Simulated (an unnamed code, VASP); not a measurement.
Al: VASP beside the unnamed code

Contents of INCAR:

```
PREC = Accurate ; ENCUT = 520
EDIFF = 1E-7 ; ISMEAR = 0
SIGMA = 0.15 ; LREAL = F
LASPH = T ; NELM = 100
ALGO = Normal ; ISIF = 2
LWAVE = F ; LCHARG = T
GGA = PS ; LELF = T
LVHAR = T ; NBANDS = 8
```

File KPOINTS:

```
Automatic mesh
0
Gamma
  20 20 20
```

Contents of POSCAR:

```
Al
1.0
   -1.5912186900      1.5832625966      1.5832625966
    1.5912186900     -1.5991747834      1.5991747834
    1.5912186900      1.5991747834     -1.5991747834
Al
1
Direct
    0.0000000000      0.0000000000      0.0000000000
```

Input for the unnamed code:

```yaml
crystal:
  lattice:
    - [-1.59121869, 1.5832625966, 1.5832625966]
    - [1.59121869, -1.5991747834, 1.5991747834]
    - [1.59121869, 1.5991747834, -1.5991747834]
  atoms:
    - { symbol: Al, position: [0.0, 0.0, 0.0] }
basis:
  ecutwfc: 420
kpoints:
  mp_grid: { grid: [20, 20, 20] }
hamiltonian:
  xc: pbesol
scf:
  occupations: { method: gaussian, width: 0.15 }
output:
  forces: true
  stress: true
  eigenvalues: true
```

Change from the starting cell: strain -0.0100 x Voigt [0, 0, 0, 1, 0, 0], atoms carried along.

Alike in both runs: task single point; functional PBEsol; k mesh 20 × 20 × 20; occupations gaussian, width 0.15 eV; no spin polarisation.

```csv
,VASP,unnamed code
version,VASP 6.6.1,unnamed code
potentials or method,"VASP PAW PBE potentials, release 64 (Al)","scalar-relativistic, plane waves, PAW"
plane-wave cutoff (eV),520,420
valence electrons in the cell,3,3
```

|  | VASP | unnamed code | unnamed code less VASP |
| --- | --- | --- | --- |
| gap on the k mesh at the Fermi level (eV) | none | none | - |
| pressure (GPa) | 2.3 | 2.2 | -0.07 |
| traceless stress, the component that is largest in VASP (GPa) | 0.42 | 0.42 | -0.002 |

VASP's potentials were made for PBE, not for PBEsol. A gap of «none» marks a metal or a gap that the smearing closes.

Cost of the runs:

|  | VASP | unnamed code |
| --- | --- | --- |
| wall time | not given | 4.6 s |
| run on | 1 core | 1 thread |
| processor | Intel Xeon Platinum 8259CL (Skylake/Cascade Lake) | Intel Xeon Platinum 8488C (Sapphire Rapids) |
| launch command | `mpirun -np 1 vasp_std > vasp.out` | `dft run input.yaml --threads 1 --pin off --max-ram 2560MiB --backend cpu --events-out ev --progress --plain --runs-dir out` |

Each run was timed once on a host shared with other jobs, which can slow it. A time includes anything else that the run computed. The unnamed code was a development build. These times show the scale of the cost.
